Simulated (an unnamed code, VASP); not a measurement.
Zr3SnSe in VASP and in the unnamed code

```
Zr Sn Se
1.0
     4.69625    0.00000    0.00000
     0.00000    4.69625    0.00000
     0.00000    0.00000    4.69625
Zr Sn Se
3 1 1
Direct
  0.50000 0.00000 0.00000
  0.00000 0.50000 0.00000
  0.00000 0.00000 0.50000
  0.00000 0.00000 0.00000
  0.50000 0.50000 0.50000
```

Alike in both runs: task relaxation of cell and atoms; functional PBE; k mesh 4 × 4 × 4; occupations gaussian, width 0.1 eV; no spin polarisation.

|  | VASP | unnamed code |
| --- | --- | --- |
| version | VASP 6.6.1 | unnamed code |
| potentials or method | VASP PAW PBE potentials, release 64 (Zr_sv, Sn_d, Se), cutoff 600 eV | scalar-relativistic, plane waves, PAW |
| valence electrons in the cell | 56 | 66 |

The unnamed code gave:

* gap on the k mesh at the Fermi level, each at its own relaxed structure (eV): none
* relaxed volume (Å³/atom): 29.89
* relaxed length of the cell vector where the two differ most in proportion (Å): 5.307

What did VASP give for the same quantities?

gap on the k mesh at the Fermi level, each at its own relaxed structure (eV): none; relaxed volume (Å³/atom): 30.05; relaxed length of the cell vector where the two differ most in proportion (Å): 5.316.

A gap of «none» marks a metal or a gap that the smearing closes. VASP's potentials hold 56 valence electrons a cell and the unnamed code's 66, so a difference there can come from the potentials and not from the codes.

Noted on VASP's run: the volume moved by over 15 %.

How long it took:

- unnamed code: 36 s of wall time on 1 thread of an Intel Xeon at 2.7 GHz, started by `dft run input.yaml --threads 1 --pin off --max-ram 2560MiB --backend cpu --events-out ev --progress --plain --runs-dir out`.

Each time is that of a single run on a host shared with other jobs, which can slow it. The unnamed code's time covers its whole relaxation, of 6 steps. The unnamed code was a development build.
